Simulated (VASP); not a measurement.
# HCl (Imm2) in VASP: single point with r2SCAN

Aim: the single point of HCl with r2SCAN.

Everything below comes from runs of VASP 6.6.1. Logs are shortened: lines on timing, memory, paths and dates and some standing lists are left out, and cuts for length are marked.

## 1. The cell of the first run

Symmetry: Imm2, No. 44, orthorhombic system. The conventional cell has a = 4.251 Å, b = 5.748 Å, c = 4.344 Å, α = 90.00°, β = 90.00°, γ = 90.00°. Within 1.7 Å of H (site symmetry mm2) lie 1 Cl at 1.28 Å. Cl (site symmetry mm2) has 1 H at 1.28 Å within 1.7 Å.

## 2. Single point, r2SCAN

Contents of POSCAR:

```
HCl
1.0
   -2.1253690000      2.8741810000      2.1719040000
    2.1253690000     -2.8741810000      2.1719040000
    2.1253690000      2.8741810000     -2.1719040000
H Cl
1 1
Direct
    0.6865240000      0.6865240000      0.0000000000
    0.9814760000      0.9814760000      0.0000000000
```

Contents of INCAR.step1:

```
SYSTEM = HCl
ALGO = Normal ; EDIFF = 1E-5
ENCUT = 550 ; GGA = PE
GGA_COMPAT = .FALSE. ; ISMEAR = 0
LASPH = .TRUE. ; LCHARG = .FALSE.
LREAL = .FALSE. ; LWAVE = .TRUE.
NBANDS = 11 ; NELM = 120
PREC = Accurate ; SIGMA = 0.1
```

Contents of INCAR.step2:

```
SYSTEM = HCl
ALGO = Normal ; EDIFF = 1E-6
ENCUT = 550 ; GGA_COMPAT = .FALSE.
ISIF = 2 ; ISMEAR = 0
ISTART = 1 ; LASPH = .TRUE.
LCHARG = .FALSE. ; LMIXTAU = .TRUE.
LREAL = .FALSE. ; LWAVE = .FALSE.
METAGGA = R2SCAN ; NBANDS = 11
NELM = 120 ; PREC = Accurate
SIGMA = 0.1
```

Contents of KPOINTS:

```
k-points
0
G
  6 6 6
  0 0 0
```

Potentials or basis: VASP PAW PBE potentials, release 64 (H, Cl).

Run with:

```bash
$ cat potpaw_PBE.64/H/POTCAR potpaw_PBE.64/Cl/POTCAR > POTCAR
$ cp INCAR.step1 INCAR
$ mpirun -np 1 vasp_std > vasp.out
$ cp INCAR.step2 INCAR
$ mpirun -np 1 vasp_std > vasp.out
```

OUTCAR:

```text
SYSTEM = HCl
   EDIFF = 1E-6
   ENCUT = 550
   ISIF = 2
   ISMEAR = 0
   ISTART = 1
   LASPH = .TRUE.
   LREAL = .FALSE.
   METAGGA = R2SCAN
   NELM = 120
   PREC = Accurate

 ion  position               nearest neighbor table
   1  0.687  0.687  0.000-   2 1.28
   2  0.981  0.981  0.000-   1 1.28

  LATTYP: Found a body centered orthorhombic cell.
 ALAT       =     4.2507380000
 B/A-ratio  =     1.0218950215
 C/A-ratio  =     1.3523209382

  Lattice vectors:

 A1 = (  -2.1253690000,  -2.8741810000,   2.1719040000)
 A2 = (   2.1253690000,  -2.8741810000,  -2.1719040000)
 A3 = (   2.1253690000,   2.8741810000,   2.1719040000)

Analysis of symmetry for initial positions (statically):
=====================================================================
 Subroutine PRICEL returns:
 Original cell was already a primitive cell.

 Routine SETGRP: Setting up the symmetry group for a
 body centered orthorhombic supercell.

 Subroutine GETGRP returns: Found  4 space group operations
 (whereof  4 operations were pure point group operations)
 out of a pool of  8 trial point group operations.

The static configuration has the point symmetry C_2v.

Analysis of symmetry for dynamics (positions and initial velocities):
=====================================================================
 Subroutine PRICEL returns:
 Original cell was already a primitive cell.

 Routine SETGRP: Setting up the symmetry group for a
 body centered orthorhombic supercell.

 Subroutine GETGRP returns: Found  4 space group operations
 (whereof  4 operations were pure point group operations)
 out of a pool of  8 trial point group operations.

The dynamic configuration has the point symmetry C_2v.

 Subroutine INISYM returns: Found  4 space group operations
 (whereof  4 operations are pure point group operations),
 and found     1 'primitive' translations

----------------------------------------------------------------------------------------

                                     Primitive cell

  volume of cell :      53.0700

  direct lattice vectors                    reciprocal lattice vectors
    -2.125369000  2.874181000  2.171904000     0.000000000  0.173962600  0.230212753
     2.125369000 -2.874181000  2.171904000     0.235253267  0.000000000  0.230212753
     2.125369000  2.874181000 -2.171904000     0.235253267  0.173962600  0.000000000

  length of vectors
     4.182735563  4.182735563  4.182735563     0.288549646  0.329153477  0.292586886

  position of ions in fractional coordinates (direct lattice)
     0.686524000  0.686524000  0.000000000
     0.981476000  0.981476000  0.000000000

  ion indices of the primitive-cell ions
   primitive index   ion index
                 1           1
                 2           2

----------------------------------------------------------------------------------------

 KPOINTS: k-points

Automatic generation of k-mesh.
 Grid dimensions read from file:
 generate k-points for:    6    6    6

 Generating k-lattice:

  Cartesian coordinates                     Fractional coordinates (reciprocal lattice)
     0.000000000  0.028993767  0.038368792     0.166666667 -0.000000000  0.000000000
     0.039208878  0.000000000  0.038368792     0.000000000  0.166666667  0.000000000
     0.039208878  0.028993767  0.000000000     0.000000000 -0.000000000  0.166666667

  Length of vectors
     0.048091608  0.054858913  0.048764481

  Shift w.r.t. Gamma in fractional coordinates (k-lattice)
     0.000000000  0.000000000  0.000000000

 Subroutine IBZKPT returns following result:
 ===========================================

 Found     46 irreducible k-points:

 Following reciprocal coordinates:
            Coordinates               Weight
  0.000000  0.000000  0.000000      1.000000
  0.166667  0.000000  0.000000      4.000000
  0.333333  0.000000 -0.000000      4.000000
  0.500000  0.000000  0.000000      2.000000
  0.000000  0.166667  0.000000      4.000000
  0.166667  0.166667 -0.000000      8.000000
[... 16 lines left out ...]
 -0.166667  0.166667  0.166667      2.000000
  0.166667  0.333333  0.166667      4.000000
 [... further k-points ...]
   k-points           NKPTS =     46   k-points in BZ     NKDIM =     46   number of bands    NBANDS=     11
   number of dos      NEDOS =    301   number of ions     NIONS =      2
   total plane-waves  NPLWV =  32768
   dimension x,y,z NGX =    32 NGY =   32 NGZ =   32
   dimension x,y,z NGXF=    64 NGYF=   64 NGZF=   64
   ions per type =               1   1
   NGX,Y,Z   is equivalent  to a cutoff of  12.72, 12.72, 12.72 a.u.
   NGXF,Y,Z  is equivalent  to a cutoff of  25.44, 25.44, 25.44 a.u.
 SYSTEM =  HCl
   PREC   = accura    normal or accurate (medium, high low for compatibility)
   ISTART =      1    job   : 0-new  1-cont  2-samecut
   ICHARG =      0    charge: 1-file 2-atom 10-const
   ISPIN  =      1    spin polarized calculation?
   LNONCOLLINEAR =      F non collinear calculations
   LSORBIT =      F    spin-orbit coupling
   LASPH  =      T    aspherical Exc in radial PAW
   ENCUT  =  550.0 eV  40.42 Ry    6.36 a.u.   8.00  8.00  8.00*2*pi/ulx,y,z
   NELM   =    120;   NELMIN=  2; NELMDL=  0     # of ELM steps
   EDIFF  = 0.1E-05   stopping-criterion for ELM
   LREAL  =      F    real-space projection
   EDIFFG = 0.1E-04   stopping-criterion for IOM
   NSW    =      0    number of steps for IOM
   IBRION =     -1    ionic relax: 0-MD 1-quasi-New 2-CG
   NFREE  =      0    steps in history (QN), initial steepest desc. (CG)
   ISIF   =      2    stress and relaxation
   ISYM   =      2    0-nonsym 1-usesym 2-fastsym
   POTIM  = 0.5000    time-step for ionic-motion
   TEBEG  =    0.0;   TEEND  =   0.0 temperature during run
   PSTRESS=    0.0 pullay stress
   NELECT =       8.0000    total number of electrons
   NUPDOWN=      -1.0000    fix difference up-down
   EMIN   =  10.00;   EMAX   =-10.00  energy-range for DOS
   EFERMI =   0.00;   METHOD = LEGACY
   ISMEAR =     0;   SIGMA  =   0.10  broadening in eV -4-tet -1-fermi 0-gaus
   EFERMI_NEDOS =   21; number of points for ismear=-14 and -15
   IALGO  =     38    algorithm
   IMIX   =      4    mixing-type and parameters
     AMIX     =   0.40;   BMIX     =  1.00
     AMIX_MAG =   1.60;   BMIX_MAG =  1.00
  volume/ion in A,a.u.               =      26.53       179.07
  Fermi-wavevector in a.u.,A,eV,Ry     =   0.871275  1.646471 10.328451  0.759120
  Thomas-Fermi vector in A             =   1.990359
   LORBIT       =      0    0 simple, 1 ext, 2 COOP (PROOUT), +10 PAW based schemes
   METAGGA = R2SCAN    functional components
   LHFCALC =     F    Hartree Fock is set to
   AEXX    =    0.0000 exact exchange contribution
   IVDW    =     0    specifies the selected vdW correction
   LEPSILON=     F    determine dielectric tensor
   LRPA    =     F    only Hartree local field effects (RPA)
 non-spin polarized calculation
 Gauss-broadening in eV      SIGMA  =   0.10
  energy-cutoff  :      550.00
  volume of cell :       53.07
 maximum number of plane-waves:      1571
   NGX = 15   NGY = 15   NGZ = 15

 number of electron       8.0000000 magnetization

 Free energy of the ion-electron system (eV)
  ---------------------------------------------------
  ext. energy  EPLUGINS =         0.00000000
  ---------------------------------------------------
  free energy    TOTEN  =       -10.55239231 eV

  energy without entropy =      -10.55239231  energy(sigma->0) =      -10.55239231

 E-fermi :  -3.8590     XC(G=0):  -6.2469

 val. band max:       -4.3009268753   @ k =   0.0000   0.0000   0.0000
 cond. band min:       1.5512955362   @ k =   0.0000   0.0000   0.0000
 fundamental gap:      5.8522224116
 Fermi energy:        -3.8589640471

 k-point     1 :       0.0000    0.0000    0.0000
  band No.  band energies     occupation
      1     -18.6291      2.00000
      2      -8.1821      2.00000
      3      -4.3123      2.00000
      4      -4.3009      2.00000
      5       1.5513      0.00000
      6       5.2124      0.00000
      7       8.4780      0.00000
      8       9.3956      0.00000
      9      10.2190      0.00000
     10      11.2900      0.00000
     11      12.1391      0.00000

 k-point     2 :       0.1667    0.0000    0.0000
  band No.  band energies     occupation
      1     -18.5914      2.00000
      2      -8.3630      2.00000
      3      -4.4356      2.00000
      4      -4.3375      2.00000
      5       2.2152      0.00000
      6       5.2851      0.00000
      7       8.0856      0.00000
      8       9.2301      0.00000
      9      10.2097      0.00000
     10      10.4306      0.00000
     11      13.1623      0.00000

 k-point     3 :       0.3333    0.0000   -0.0000
  band No.  band energies     occupation
      1     -18.5140      2.00000
      2      -8.7102      2.00000
      3      -4.6382      2.00000
      4      -4.4088      2.00000
      5       3.8321      0.00000
      6       5.2284      0.00000
      7       7.7079      0.00000
      8       8.4454      0.00000
      9       9.4859      0.00000
     10      11.5587      0.00000
     11      12.1694      0.00000

 k-point     4 :       0.5000    0.0000    0.0000
  band No.  band energies     occupation
      1     -18.4742      2.00000
      2      -8.8774      2.00000
      3      -4.7242      2.00000
      4      -4.4436      2.00000
      5       4.9904      0.00000
      6       5.3259      0.00000
      7       7.0428      0.00000
      8       8.1287      0.00000
      9       9.1865      0.00000
     10      11.9487      0.00000
     11      12.9378      0.00000
[... 239 lines left out ...]
 k-point    22 :       0.3333    0.1667    0.1667
  band No.  band energies     occupation
      1     -18.4510      2.00000
      2      -8.8238      2.00000
      3      -4.8227      2.00000
      4      -4.7208      2.00000
      5       5.3703      0.00000
      6       5.9761      0.00000
      7       6.3461      0.00000
      8       7.5428      0.00000
      9       9.8420      0.00000
     10      11.6299      0.00000
     11      12.4720      0.00000

 k-point    23 :      -0.1667    0.1667    0.1667
  band No.  band energies     occupation
      1     -18.5608      2.00000
      2      -8.2223      2.00000
      3      -4.8254      2.00000
      4      -4.5163      2.00000
      5       2.2159      0.00000
      6       5.5423      0.00000
      7       7.9094      0.00000
      8       9.0857      0.00000
      9       9.2600      0.00000
     10      11.7402      0.00000
     11      13.5506      0.00000

 k-point    24 :       0.1667    0.3333    0.1667
  band No.  band energies     occupation
      1     -18.4433      2.00000
      2      -8.8085      2.00000
      3      -4.9299      2.00000
      4      -4.7074      2.00000
      5       5.3787      0.00000
      6       5.4574      0.00000
      7       6.7071      0.00000
      8       7.6565      0.00000
      9       9.9560      0.00000
     10      12.1327      0.00000
     11      13.1943      0.00000

 [... further k-points ...]

------------------------ aborting loop because EDIFF is reached ----------------------------------------

  FORCE on cell =-STRESS in cart. coord.  units (eV):
  Direction    XX          YY          ZZ          XY          YZ          ZX
  --------------------------------------------------------------------------------------
  -------------------------------------------------------------------------------------
  Total       -0.0951201     -0.1970118     -0.1143554      0.0000000      0.0000000      0.0000000
  in kB       -2.8716640     -5.9477652     -3.4523753      0.0000000      0.0000000      0.0000000
  external PRESSURE =      -4.0906015 kB  Pullay stress =       0.0000000 kB

 VOLUME and BASIS-vectors are now :
 -----------------------------------------------------------------------------
  energy-cutoff  :      550.00
  volume of cell :       53.07
      direct lattice vectors                 reciprocal lattice vectors
    -2.125369000  2.874181000  2.171904000     0.000000000  0.173962600  0.230212753
     2.125369000 -2.874181000  2.171904000     0.235253267  0.000000000  0.230212753
     2.125369000  2.874181000 -2.171904000     0.235253267  0.173962600  0.000000000

 POSITION                                       TOTAL-FORCE (eV/Angst)
 -----------------------------------------------------------------------------------
      0.00000      0.00000      2.98213         0.000000     -0.000000      0.096217
      0.00000      0.00000      4.26334        -0.000000      0.000000     -0.096217
 -----------------------------------------------------------------------------------
    total drift:                               -0.000001     -0.000002     -0.000476

  FREE ENERGIE OF THE ION-ELECTRON SYSTEM (eV)
  ---------------------------------------------------
  free  energy   TOTEN  =       -10.5523923107 eV

  energy  without entropy=      -10.5523923107  energy(sigma->0) =      -10.55239231
```

It took 1.8 min on 1 thread of AMD EPYC 7R43 (Zen 3), shared host; peak memory 0.16 GiB.

Results:

```yaml
Free_energy: -10.5524 eV
Pressure: -0.4 GPa
Largest_force: 0.096 eV/Å
Band_gap_on_the_k_mesh: 5.85 eV
```

Forces on the atoms (eV/Å):
```
H    0.000  0.000  0.096
Cl   0.000  0.000 -0.096
```

Levels at points of the mesh, in eV from the valence-band top:
| k point | band 1 | band 2 | band 3 | band 4 | band 5 | band 6 | band 7 | band 8 | band 9 |
| --- | --- | --- | --- | --- | --- | --- | --- | --- | --- |
| (0.00, 0.00, 0.00) | -14.33 | -3.88 | -0.01 | 0.00 | 5.85 | 9.51 | 12.78 | 13.70 | 14.52 |
| (0.50, 0.00, 0.00) | -14.17 | -4.58 | -0.42 | -0.14 | 9.29 | 9.63 | 11.34 | 12.43 | 13.49 |
| (0.00, 0.50, 0.00) | -14.14 | -4.52 | -0.60 | -0.37 | 9.05 | 9.83 | 10.55 | 12.42 | 15.97 |
| (0.50, 0.50, 0.00) | -14.21 | -3.98 | -1.06 | -0.10 | 6.56 | 11.27 | 11.48 | 12.35 | 15.86 |
| (0.50, 0.50, 0.50) | -14.15 | -4.14 | -0.96 | -0.39 | 6.23 | 10.05 | 12.88 | 15.66 | 15.83 |

Caveat: the PAW data sets were made with another functional, which shifts forces and pressure a little. A k mesh can miss the band edges.
